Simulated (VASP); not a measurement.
# TaN (P6_3mc) in VASP: further runs

The runs below take TaN through single point, with PBEsol.

All numbers are computed with VASP 6.6.1; they aren't measurements. Logs are shortened: lines on timing, memory, paths and dates and some standing lists are left out, and cuts for length are marked.

## Step 1: The cell of the first run

It takes space group P6_3mc (No. 186, hexagonal). Conventional cell: a = 3.250 Å, b = 3.250 Å, c = 5.584 Å, α = 90.00°, β = 90.00°, γ = 120.00°. Ta (site symmetry 3m) has 4 N at 1.81 to 2.12 Å within 2.4 Å. N (site symmetry 3m) has 4 Ta at 1.81 to 2.12 Å within 2.4 Å.

## Step 2: Single point, PBEsol (12.77 Å³/atom)

INCAR

```
ALGO = Normal ; EDIFF = 1E-6
ENCUT = 700 ; GGA = PS
GGA_COMPAT = F ; ISIF = 2
ISMEAR = 0 ; LASPH = T
LCHARG = F ; LREAL = F
LWAVE = F ; NBANDS = 26
NELM = 120 ; PREC = Accurate
SIGMA = 0.15
```

KPOINTS

```
k-points
0
Gamma
  18 18 8
```

POSCAR

```
TaN
1.0
    3.2500271850      0.0000000000      0.0000000000
   -1.6250135925      2.8146061052      0.0000000000
    0.0000000000      0.0000000000      5.5841967092
Ta N
2 2
Direct
    0.3333333333      0.6666666667      0.0301041378
    0.6666666667      0.3333333333      0.5301041378
    0.3333333333      0.6666666667      0.3548958622
    0.6666666667      0.3333333333      0.8548958622
```

Potentials or basis: VASP PAW PBE potentials, release 64 (Ta_sv_GW, N).

Command:

```
$ cat potpaw_PBE.64/Ta_sv_GW/POTCAR potpaw_PBE.64/N/POTCAR > POTCAR
$ mpirun -np 1 vasp_std > vasp.out
```

OUTCAR:

```text
EDIFF = 1E-6
   ENCUT = 700
   GGA = PS
   ISIF = 2
   ISMEAR = 0
   LASPH = T
   LREAL = F
   NELM = 120
   PREC = Accurate

 ion  position               nearest neighbor table
   1  0.333  0.667  0.030-   3 1.81   4 2.12   4 2.12   4 2.12
   2  0.667  0.333  0.530-   4 1.81   3 2.12   3 2.12   3 2.12
   3  0.333  0.667  0.355-   1 1.81   2 2.12   2 2.12   2 2.12
   4  0.667  0.333  0.855-   2 1.81   1 2.12   1 2.12   1 2.12

  LATTYP: Found a hexagonal cell.
 ALAT       =     3.2500271850
 C/A-ratio  =     1.7182000000

  Lattice vectors:

 A1 = (   3.2500271850,   0.0000000000,   0.0000000000)
 A2 = (  -1.6250135925,   2.8146061052,   0.0000000000)
 A3 = (   0.0000000000,   0.0000000000,   5.5841967092)

Analysis of symmetry for initial positions (statically):
=====================================================================
 Subroutine PRICEL returns:
 Original cell was already a primitive cell.

 Routine SETGRP: Setting up the symmetry group for a
 hexagonal supercell.

 Subroutine GETGRP returns: Found 12 space group operations
 (whereof  6 operations were pure point group operations)
 out of a pool of 24 trial point group operations.

The static configuration has the point symmetry C_3v.
 The point group associated with its full space group is C_6v.

Analysis of symmetry for dynamics (positions and initial velocities):
=====================================================================
 Subroutine PRICEL returns:
 Original cell was already a primitive cell.

 Routine SETGRP: Setting up the symmetry group for a
 hexagonal supercell.

 Subroutine GETGRP returns: Found 12 space group operations
 (whereof  6 operations were pure point group operations)
 out of a pool of 24 trial point group operations.

The dynamic configuration has the point symmetry C_3v.
 The point group associated with its full space group is C_6v.

 Subroutine INISYM returns: Found 12 space group operations
 (whereof  6 operations are pure point group operations),
 and found     1 'primitive' translations

----------------------------------------------------------------------------------------

                                     Primitive cell

  volume of cell :      51.0817

  direct lattice vectors                    reciprocal lattice vectors
     3.250027185  0.000000000  0.000000000     0.307689734  0.177644751  0.000000000
    -1.625013592  2.814606105  0.000000000     0.000000000  0.355289501  0.000000000
     0.000000000  0.000000000  5.584196709     0.000000000  0.000000000  0.179076786

  length of vectors
     3.250027185  3.250027185  5.584196709     0.355289501  0.355289501  0.179076786

  position of ions in fractional coordinates (direct lattice)
     0.333333333  0.666666667  0.030104138
     0.666666667  0.333333333  0.530104138
     0.333333333  0.666666667  0.354895862
     0.666666667  0.333333333  0.854895862

  ion indices of the primitive-cell ions
   primitive index   ion index
                 1           1
                 2           2
                 3           3
                 4           4

----------------------------------------------------------------------------------------

 KPOINTS: k-points

Automatic generation of k-mesh.
 Grid dimensions read from file:
 generate k-points for:   18   18    8

 Generating k-lattice:

  Cartesian coordinates                     Fractional coordinates (reciprocal lattice)
     0.017093874  0.009869153  0.000000000     0.055555556 -0.000000000  0.000000000
     0.000000000  0.019738306  0.000000000     0.000000000  0.055555556  0.000000000
     0.000000000  0.000000000  0.022384598     0.000000000  0.000000000  0.125000000

  Length of vectors
     0.019738306  0.019738306  0.022384598

  Shift w.r.t. Gamma in fractional coordinates (k-lattice)
     0.000000000  0.000000000  0.000000000

 Subroutine IBZKPT returns following result:
 ===========================================

 Found    185 irreducible k-points:

 Following reciprocal coordinates:
            Coordinates               Weight
  0.000000  0.000000  0.000000      1.000000
  0.055556  0.000000  0.000000      6.000000
  0.111111  0.000000  0.000000      6.000000
  0.166667  0.000000  0.000000      6.000000
  0.222222  0.000000  0.000000      6.000000
  0.277778  0.000000  0.000000      6.000000
[... 16 lines left out ...]
  0.333333  0.111111  0.000000     12.000000
  0.388889  0.111111  0.000000     12.000000
 [... further k-points ...]
   k-points           NKPTS =    185   k-points in BZ     NKDIM =    185   number of bands    NBANDS=     26
   number of dos      NEDOS =    301   number of ions     NIONS =      4
   total plane-waves  NPLWV =  37632
   dimension x,y,z NGX =    28 NGY =   28 NGZ =   48
   dimension x,y,z NGXF=    56 NGYF=   56 NGZF=   96
   ions per type =               2   2
   NGX,Y,Z   is equivalent  to a cutoff of  14.32, 14.32, 14.29 a.u.
   NGXF,Y,Z  is equivalent  to a cutoff of  28.65, 28.65, 28.58 a.u.
 SYSTEM =  unknown system
   PREC   = accura    normal or accurate (medium, high low for compatibility)
   ISTART =      0    job   : 0-new  1-cont  2-samecut
   ICHARG =      2    charge: 1-file 2-atom 10-const
   ISPIN  =      1    spin polarized calculation?
   LNONCOLLINEAR =      F non collinear calculations
   LSORBIT =      F    spin-orbit coupling
   LASPH  =      T    aspherical Exc in radial PAW
   ENCUT  =  700.0 eV  51.45 Ry    7.17 a.u.   7.01  7.01 12.05*2*pi/ulx,y,z
   NELM   =    120;   NELMIN=  2; NELMDL= -5     # of ELM steps
   EDIFF  = 0.1E-05   stopping-criterion for ELM
   LREAL  =      F    real-space projection
   EDIFFG = 0.1E-04   stopping-criterion for IOM
   NSW    =      0    number of steps for IOM
   IBRION =     -1    ionic relax: 0-MD 1-quasi-New 2-CG
   NFREE  =      0    steps in history (QN), initial steepest desc. (CG)
   ISIF   =      2    stress and relaxation
   ISYM   =      2    0-nonsym 1-usesym 2-fastsym
   POTIM  = 0.5000    time-step for ionic-motion
   TEBEG  =    0.0;   TEEND  =   0.0 temperature during run
   PSTRESS=    0.0 pullay stress
   NELECT =      36.0000    total number of electrons
   NUPDOWN=      -1.0000    fix difference up-down
   EMIN   =  10.00;   EMAX   =-10.00  energy-range for DOS
   EFERMI =   0.00;   METHOD = LEGACY
   ISMEAR =     0;   SIGMA  =   0.15  broadening in eV -4-tet -1-fermi 0-gaus
   EFERMI_NEDOS =   21; number of points for ismear=-14 and -15
   IALGO  =     38    algorithm
   IMIX   =      4    mixing-type and parameters
     AMIX     =   0.40;   BMIX     =  1.00
     AMIX_MAG =   1.60;   BMIX_MAG =  1.00
  volume/ion in A,a.u.               =      12.77        86.18
  Fermi-wavevector in a.u.,A,eV,Ry     =   1.456869  2.753084 28.877928  2.122468
  Thomas-Fermi vector in A             =   2.573737
   LORBIT       =      0    0 simple, 1 ext, 2 COOP (PROOUT), +10 PAW based schemes
   GGA     = PS    functional components
   LHFCALC =     F    Hartree Fock is set to
   AEXX    =    0.0000 exact exchange contribution
   IVDW    =     0    specifies the selected vdW correction
   LEPSILON=     F    determine dielectric tensor
   LRPA    =     F    only Hartree local field effects (RPA)
 non-spin polarized calculation
 Gauss-broadening in eV      SIGMA  =   0.15
  energy-cutoff  :      700.00
  volume of cell :       51.08
 maximum number of plane-waves:      2171
 NGX is ok and might be reduce to    28

 number of electron      36.0000002 magnetization

 Free energy of the ion-electron system (eV)
  ---------------------------------------------------
  ext. energy  EPLUGINS =         0.00000000
  ---------------------------------------------------
  free energy    TOTEN  =       -50.14037409 eV

  energy without entropy =      -50.13094050  energy(sigma->0) =      -50.13565729

 E-fermi :  10.1202     XC(G=0): -12.6803

 val. band max:       10.1048545246   @ k =   0.1111   0.0556   0.1250
 cond. band min:      10.1216904267   @ k =   0.3333   0.3333   0.1250
 fundamental gap:      0.0168359021
 Fermi energy:        10.1201723441

 k-point     1 :       0.0000    0.0000    0.0000
  band No.  band energies     occupation
      1     -58.4510      2.00000
      2     -58.4286      2.00000
      3     -25.6105      2.00000
      4     -25.0662      2.00000
      5     -24.7959      2.00000
      6     -24.7959      2.00000
[... 18 lines left out ...]
     25      15.1880      0.00000
     26      17.3705      0.00000

 k-point     2 :       0.0556    0.0000    0.0000
  band No.  band energies     occupation
      1     -58.4503      2.00000
      2     -58.4282      2.00000
      3     -25.6052      2.00000
      4     -25.0679      2.00000
      5     -24.8084      2.00000
      6     -24.7995      2.00000
[... 18 lines left out ...]
     25      15.4051      0.00000
     26      17.2999      0.00000

 k-point     3 :       0.1111    0.0000    0.0000
  band No.  band energies     occupation
      1     -58.4481      2.00000
      2     -58.4269      2.00000
      3     -25.5896      2.00000
      4     -25.0732      2.00000
      5     -24.8441      2.00000
      6     -24.8096      2.00000
[... 18 lines left out ...]
     25      15.9712      0.00000
     26      17.1270      0.00000

 k-point     4 :       0.1667    0.0000    0.0000
  band No.  band energies     occupation
      1     -58.4447      2.00000
      2     -58.4249      2.00000
      3     -25.5649      2.00000
      4     -25.0824      2.00000
      5     -24.8986      2.00000
      6     -24.8406      2.00000
[... 18 lines left out ...]
     25      16.7296      0.00000
     26      16.9177      0.00000
[... 496 lines left out ...]
      1     -58.4299      2.00000
      2     -58.4178      2.00000
      3     -25.4445      2.00000
      4     -25.1454      2.00000
      5     -25.0944      2.00000
      6     -25.0509      2.00000
[... 18 lines left out ...]
     25      15.4412      0.00000
     26      17.0300      0.00000

 k-point    23 :       0.3333    0.1111    0.0000
  band No.  band energies     occupation
      1     -58.4261      2.00000
      2     -58.4165      2.00000
      3     -25.4076      2.00000
      4     -25.1753      2.00000
      5     -25.1404      2.00000
      6     -25.0882      2.00000
[... 18 lines left out ...]
     25      15.5602      0.00000
     26      16.6302      0.00000

 k-point    24 :       0.3889    0.1111    0.0000
  band No.  band energies     occupation
      1     -58.4234      2.00000
      2     -58.4159      2.00000
      3     -25.3783      2.00000
      4     -25.2020      2.00000
      5     -25.1699      2.00000
      6     -25.1107      2.00000
[... 18 lines left out ...]
     25      15.5406      0.00000
     26      16.6445      0.00000

 [... further k-points ...]

------------------------ aborting loop because EDIFF is reached ----------------------------------------

  FORCE on cell =-STRESS in cart. coord.  units (eV):
  Direction    XX          YY          ZZ          XY          YZ          ZX
  --------------------------------------------------------------------------------------
  -------------------------------------------------------------------------------------
  Total       -2.4191690     -2.4191690     16.9086497      0.0000000     -0.0000000      0.0000000
  in kB      -75.8772301    -75.8772301    530.3397538      0.0000000     -0.0000000      0.0000000
  external PRESSURE =     126.1950978 kB  Pullay stress =       0.0000000 kB

 VOLUME and BASIS-vectors are now :
 -----------------------------------------------------------------------------
  energy-cutoff  :      700.00
  volume of cell :       51.08
      direct lattice vectors                 reciprocal lattice vectors
     3.250027185  0.000000000  0.000000000     0.307689734  0.177644751  0.000000000
    -1.625013592  2.814606105  0.000000000     0.000000000  0.355289501  0.000000000
     0.000000000  0.000000000  5.584196709     0.000000000  0.000000000  0.179076786

 POSITION                                       TOTAL-FORCE (eV/Angst)
 -----------------------------------------------------------------------------------
     -0.00000      1.87640      0.16811         0.000000      0.000000     -3.731387
      1.62501      0.93820      2.96021        -0.000000     -0.000000     -3.731387
     -0.00000      1.87640      1.98181        -0.000000      0.000000      3.731387
      1.62501      0.93820      4.77391         0.000000     -0.000000      3.731387
 -----------------------------------------------------------------------------------
    total drift:                               -0.000001      0.000000     -0.000322

  FREE ENERGIE OF THE ION-ELECTRON SYSTEM (eV)
  ---------------------------------------------------
  free  energy   TOTEN  =       -50.1403740901 eV

  energy  without entropy=      -50.1309404987  energy(sigma->0) =      -50.13565729
```

Run time: 7.5 min. Hardware: 1 thread of Intel Xeon 6975P-C (Granite Rapids), shared host; peak memory 0.45 GiB.

Results:

* Free energy: -50.1404 eV
* Pressure: 12.6 GPa
* Largest force: 3.731 eV/Å
* Band gap on the k mesh: zero (bands 18 and 19 overlap by 0.92 eV)

Forces on the atoms (eV/Å):
```
Ta   0.000  0.000 -3.731
Ta   0.000  0.000 -3.731
N    0.000  0.000  3.731
N    0.000  0.000  3.731
```

Stress tensor (GPa, compression positive):
```
-7.59  0.00  0.00
 0.00 -7.59  0.00
 0.00  0.00 53.03
```

Caveat: the stress differs along the axes, from -8 to 53 GPa; the PAW data sets were made with another functional, which shifts forces and pressure a little; spin-orbit coupling is left out, which moves the levels of the heavy elements.

## Step 3: Single point, PBEsol (12.77 Å³/atom)

INCAR

```
SYSTEM = TaN
PREC     = Accurate       ! precision mode
ENCUT    = 700            ! plane-wave cutoff, eV
EDIFF    = 1E-6           ! SCF threshold, eV
ISMEAR   = 0              ! smearing method
SIGMA    = 0.15           ! smearing width, eV
LREAL    = .False.        ! projectors in reciprocal space
LASPH    = .True.         ! aspherical terms in the spheres
NELM     = 120            ! most SCF steps
ALGO     = Normal         ! electronic algorithm
ISIF     = 2              ! what is computed and relaxed
LWAVE    = .False.        ! write WAVECAR
LCHARG   = .False.        ! write CHGCAR
GGA      = PS             ! functional
NBANDS   = 26             ! bands
GGA_COMPAT= .False.
```

KPOINTS

```
Automatic mesh
0
Gamma
  18 18 8
  0 0 0
```

POSCAR

```
TaN
1.0
    3.1641107265      0.0000000000      0.0000000000
   -1.5820553633      2.7402002695      0.0000000000
    0.0000000000      0.0000000000      5.8915741728
Ta N
2 2
Direct
    0.3333333333      0.6666666667      0.0301041378
    0.6666666667      0.3333333333      0.5301041378
    0.3333333333      0.6666666667      0.3548958622
    0.6666666667      0.3333333333      0.8548958622
```

Potentials or basis: VASP PAW PBE potentials, release 64 (Ta_sv_GW, N).

Command:

```
$ cat potpaw_PBE.64/Ta_sv_GW/POTCAR potpaw_PBE.64/N/POTCAR > POTCAR
$ mpirun -np 1 vasp_std > vasp.out
```

It took 7.6 min on 1 thread of AMD EPYC 7R43 (Zen 3), shared host; peak memory 0.42 GiB.

Results (log left out):

```
Free energy            : -50.8118 eV
Pressure               : 3.2 GPa
Largest force          : 0.970 eV/Å
Band gap on the k mesh : zero (bands 18 and 19 overlap by 0.56 eV)
```

Forces on the atoms (eV/Å):
```
Ta   0.000  0.000 -0.970
Ta   0.000  0.000 -0.970
N    0.000  0.000  0.970
N    0.000  0.000  0.970
```

Stress tensor (GPa, compression positive):
```
-3.09  0.00  0.00
 0.00 -3.09  0.00
 0.00  0.00 15.87
```

Levels at points of the mesh, in eV from the Fermi level:
```csv
k point,band 14,band 15,band 16,band 17,band 18,band 19,band 20,band 21,band 22,band 23
"(0.00, 0.00, 0.00)",-5.74,-4.75,-4.75,-0.81,-0.74,-0.04,-0.04,2.15,2.15,2.90
"(0.50, 0.00, 0.00)",-5.96,-4.86,-3.82,-2.39,-0.43,1.38,2.20,2.65,3.25,3.79
"(0.00, 0.00, 0.50)",-5.31,-5.31,-5.31,0.38,0.38,0.93,0.93,0.93,0.93,4.75
"(0.50, 0.00, 0.50)",-5.58,-5.06,-5.06,-0.80,-0.80,1.63,1.63,3.19,3.19,4.59
```

Caveat: the stress differs along the axes, from -3 to 16 GPa; the PAW data sets were made with another functional, which shifts forces and pressure a little; spin-orbit coupling is left out, which moves the levels of the heavy elements.

The gap in the log of VASP goes by the Fermi energy; the results here count the filled bands.